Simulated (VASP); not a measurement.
Input of a VASP 6.6.1 run:

Contents of INCAR:

```
PREC     = Accurate       # precision mode
ENCUT    = 400            # plane-wave cutoff, eV
EDIFF    = 1E-6           # SCF threshold, eV
ISMEAR   = 1              # smearing method
SIGMA    = 0.1            # smearing width, eV
LREAL    = F              # projectors in reciprocal space
LASPH    = T              # aspherical terms in the spheres
NELM     = 120            # most SCF steps
ALGO     = Normal         # electronic algorithm
ISIF     = 2              # what is computed and relaxed
LWAVE    = F              # write WAVECAR
LCHARG   = F              # write CHGCAR
LDIPOL   = T            
IDIPOL   = 3            
DIPOL    = 0.5 0.5 0.500
GGA      = PS             # functional
NBANDS   = 40             # bands
GGA_COMPAT= F            
NELMDL   = -8
```

KPOINTS

```
Automatic mesh
0
Gamma
  14 14 1
```

POSCAR

```
Ir
1.0
    2.7083826070      0.0000000000      0.0000000000
    1.3541913040      2.3455281410      0.0000000000
    0.0000000000      0.0000000000     21.2683108310
Ir
7
Direct
    0.0000000000      0.0000000000      0.1880732340
    0.3333333333      0.3333333333      0.2920488227
    0.6666666667      0.6666666667      0.3960244113
    0.0000000000      0.0000000000      0.5000000000
    0.3333333333      0.3333333333      0.6039755887
    0.6666666667      0.6666666667      0.7079511773
    0.0000000000      0.0000000000      0.8119267660
```

Potentials or basis: VASP PAW PBE potentials, release 64 (Ir).

The run is started by

```sh
$ cat potpaw_PBE.64/Ir/POTCAR > POTCAR
$ mpirun -np 1 vasp_std > vasp.out
```

(1) Estimate the band gap on the k mesh.

(2) Predict the largest force.

## Answers

(1) zero (an odd number of electrons rules out a gap without spin polarisation).

(2) 0.443 eV/Å.

Caveat: the PAW data sets were made with another functional, which shifts forces and pressure a little; spin-orbit coupling is left out, which moves the levels of the heavy elements.

The PBEsol single point behind this (7 atoms in its input) took 4 min on one MPI rank of Intel Xeon 8481C. The host was shared with other jobs, which can slow a run.
